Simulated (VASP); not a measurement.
Wanted: the native input for a VASP 6.6.1 run.

* Task: single point
* Functional: PBE
* Potentials or basis: VASP PAW PBE potentials, release 64 (Mo_sv, S, Se)
* Cutoff: 400 eV
* k mesh: 12 × 12 × 1
* Occupations: gaussian, width 0.01 eV
* Spin: no spin polarisation
* Dipole correction: yes
* Further INCAR settings: ALGO = Normal; EDIFF = 1e-06; NBANDS = 20; NELMDL = -8

The structure of MoSeS lies in POSCAR:

```
MoSeS
1.0
    3.2501244240      0.0000000000      0.0000000000
   -1.6250622120      2.8146903166      0.0000000000
    0.0000000000      0.0000000000     30.7751202832
Mo S Se
1 1 1
Direct
    0.3333333333      0.6666666667      0.2942617309
    0.6666666667      0.3333333333      0.3436289251
    0.6666666667      0.3333333333      0.2394414145
```

One way to write it, as run:

INCAR

```
SYSTEM = MoSeS
PREC = Accurate
ENCUT = 400
EDIFF = 1E-6
ISMEAR = 0
SIGMA = 0.01
LREAL = .FALSE.
LASPH = .TRUE.
NELM = 120
ALGO = Normal
ISIF = 2
LWAVE = .FALSE.
LCHARG = .TRUE.
LDIPOL = .TRUE.
IDIPOL = 3
DIPOL = 0.5 0.5 0.292
GGA = PE
LELF = .TRUE.
LVHAR = .TRUE.
LVACPOTAV = .TRUE.
NBANDS = 20
GGA_COMPAT = .FALSE.
NELMDL = -8
```

KPOINTS

```
regular mesh
0
G
  12 12 1
  0 0 0
```

Potentials or basis: VASP PAW PBE potentials, release 64 (Mo_sv, S, Se).

Launch:

```console
$ cat potpaw_PBE.64/Mo_sv/POTCAR potpaw_PBE.64/S/POTCAR potpaw_PBE.64/Se/POTCAR > POTCAR
$ mpirun -np 1 vasp_std > vasp.out
```

It gave:

```json
{
 "Largest force": "0.316 eV/Å",
 "Band gap on the k mesh": "1.51 eV (least direct gap 1.55 eV)"
}
```

Wall time 4.9 min on 1 thread of Intel Xeon 8259CL, with other jobs on the host, peak memory 0.36 GiB.
